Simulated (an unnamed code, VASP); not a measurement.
Two plane-wave programs on VO2

```
V O
1.0
     4.54043    0.00000    0.07186
     0.00000    2.82988    0.00000
    -0.07184    0.00000    4.53969
V O
2 4
Direct
  0.00000 0.00000 0.00000
  0.50000 0.50000 0.50000
  0.80037 0.50000 0.19971
  0.19963 0.50000 0.80029
  0.69963 0.00000 0.69971
  0.30037 0.00000 0.30029
```

Alike in both runs: functional r2SCAN; k mesh 8 × 12 × 8; occupations gaussian, width 0.1 eV; collinear spin.

The unnamed code relaxed the structure, and its values are those at the end. VASP's run is a single point on that final structure, the one shown.

|  | VASP | unnamed code |
| --- | --- | --- |
| version | VASP 6.6.1 | unnamed code |
| potentials or method | VASP PAW PBE potentials, release 64 (V_sv, O) | scalar-relativistic, plane waves, PAW |
| plane-wave cutoff (eV) | 660 | 500 |
| valence electrons in the cell | 50 | 50 |

```tsv
	VASP	unnamed code	unnamed code less VASP
gap on the k mesh at the Fermi level (eV)	none	none	-
pressure (GPa)	0.8	0.0	-0.81
rms of the force components (eV/Å)	0.019	0.000	-0.0193
net moment per atom (μB)	0.33	0.33	0.000
size of the moment on the site where the two differ most (μB)	1.12	0.89	-0.228
```

VASP's potentials were made for PBE, not for r2SCAN. Site moments also hang on the region over which each program counts them. A gap of «none» marks a metal or a gap that the smearing closes.

Cost of the runs:

- unnamed code: 15 min of wall time on 1 thread of an Arm Neoverse V2, started by `dft run input.yaml --threads 1 --pin off --max-ram 2560MiB --backend cpu --events-out ev --progress --plain --runs-dir out`.

Each time is that of a single run on a shared host, so it is rough. The unnamed code's time covers its whole relaxation, of 6 steps. The unnamed code was a development build. These times show the scale of the cost.
